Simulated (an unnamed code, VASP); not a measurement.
# Sb: VASP beside the unnamed code

The input INCAR:

```
  PREC = Accurate
  ENCUT = 400
  EDIFF = 1E-6
  ISMEAR = -1
  SIGMA = 0.02
  LREAL = False
  LASPH = True
  NELM = 120
  ALGO = Normal
  ISIF = 2
  LWAVE = False
  LCHARG = True
  LDIPOL = True
  IDIPOL = 3
  DIPOL = 0.5 0.5 0.327
  GGA = PE
  LELF = True
  LVHAR = True
  LVACPOTAV = True
  NBANDS = 38
  GGA_COMPAT = False
  NELMDL = -8
```

The input KPOINTS:

```
Automatic mesh
0
Gamma
  6 6 1
```

File POSCAR:

```
Sb
1.0
    5.2576507227      0.0000000000      0.0000000000
    0.0000000000      4.3460783334      0.0000000000
    0.0000000000      0.0000000000     29.0216962420
Sb
4
Direct
    0.0658307549      0.0000000000      0.3748890330
    0.4341692451      0.5000000000      0.3748890330
    0.5658307549      0.5000000000      0.2797935825
    0.9341692451      0.0000000000      0.2797935825
```

Input for the unnamed code:

```yaml
crystal:
  lattice:
    - [5.2576507227, 0.0, 0.0]
    - [0.0, 4.3460783334, 0.0]
    - [0.0, 0.0, 29.021696242]
  atoms:
    - { symbol: Sb, position: [0.0658307549, 0.0, 0.374889033] }
    - { symbol: Sb, position: [0.4341692451, 0.5, 0.374889033] }
    - { symbol: Sb, position: [0.5658307549, 0.5, 0.2797935825] }
    - { symbol: Sb, position: [0.9341692451, 0.0, 0.2797935825] }
  periodic: [true, true, false]
kpoints:
  mp_grid: { grid: [6, 6, 1] }
  band_path:
    path:
      - [0.0, 0.0, 0.0]
      - [0.5, 0.0, 0.0]
      - [0.5, 0.5, 0.0]
      - [0.0, 0.5, 0.0]
      - [0.4, 0.0, 0.0]
      - [0.365885, 0.0, 0.0]
      - [0.36849, 0.0, 0.0]
    npoints: 1
hamiltonian:
  xc: pbe
scf:
  occupations: { method: fermi_dirac, width: 0.02 }
  n_extra_bands: 5
output:
  forces: true
  stress: true
  eigenvalues: true
```

Change from the starting cell: hydrostatic strain +2.5%.

Alike in both runs: task single point; functional PBE; k mesh 6 × 6 × 1; occupations fermi-dirac, width 0.02 eV; no spin polarisation.

```csv
,VASP,unnamed code
version,VASP 6.6.1,unnamed code
potentials or method,"VASP PAW PBE potentials, release 64 (Sb_d_GW)","plane waves, PAW"
plane-wave cutoff (eV),400,420
valence electrons in the cell,60,60
```

|  | VASP | unnamed code | unnamed code less VASP |
| --- | --- | --- | --- |
| rms of the force components (eV/Å) | 0.131 | 0.131 | +0.0004 |

Atom by atom the forces differ by 0.002 eV/Å (rms over components).

Neither program's run includes spin-orbit coupling.

Cost of the runs:

|  | VASP | unnamed code |
| --- | --- | --- |
| wall time | not given | 9.4 s |
| run on | 1 core | 4 threads |
| processor | AMD EPYC 7R13 (Zen 3) | Arm Neoverse V1 |
| launch command | `mpirun -np 1 vasp_std > vasp.out` | `dft run input.yaml --threads 4 --pin off --max-ram 5529MiB --backend cpu --events-out ev --progress --plain --runs-dir out` |

Each run was timed once on a host shared with other jobs, which can slow it. A time includes anything else that the run computed. The unnamed code was a development build.
